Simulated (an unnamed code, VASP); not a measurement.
**One calculation of As, two programs**

```
As
1.0
     2.96763    0.00000    0.00000
    -1.48382    2.57004    0.00000
     0.00000    0.00000    5.02624
As
2
Direct
  0.33333 0.66667 0.25000
  0.66667 0.33333 0.75000
```

Alike in both runs: functional PBE; k mesh 6 × 6 × 4; occupations gaussian, width 0.1 eV; no spin polarisation.

The unnamed code relaxed the structure, and its values are those at the end. VASP's run is a single point on that final structure, the one shown.

```csv
,VASP,unnamed code
version,VASP 6.6.1,unnamed code
potentials or method,"VASP PAW PBE potentials, release 64 (As), cutoff 520 eV","scalar-relativistic, plane waves, PAW"
valence electrons in the cell,10,30
```

The unnamed code gave:

| Item | Value |
| --- | --- |
| gap on the k mesh at the Fermi level (eV) | none |
| pressure (GPa) | -0.1 |

Q: Which values does VASP return?

A: gap on the k mesh at the Fermi level (eV): none; pressure (GPa): 0.0.

A gap of «none» marks a metal or a gap that the smearing closes. VASP's potentials hold 10 valence electrons a cell and the unnamed code's 30, so a difference there can come from the potentials and not from the codes.

The k mesh is coarse, so the values compare programs but aren't converged.

Run times:

|  | unnamed code | VASP |
| --- | --- | --- |
| wall time | 7.7 s | not given |
| run on | 2 threads | 1 core |
| processor | Intel Xeon 6975P-C (Granite Rapids) | AMD EPYC 7R13 (Zen 3) |
| launch command | `dft run input.yaml --threads 2 --pin off --max-ram 5120MiB --backend cpu --events-out ev --progress --plain --runs-dir out` | `mpirun -np 1 vasp_std > vasp.out` |

Each run was timed once on a host shared with other jobs, which can slow it. The unnamed code's time covers its whole relaxation, of 12 steps. The unnamed code was a development build. These times show the scale of the cost.
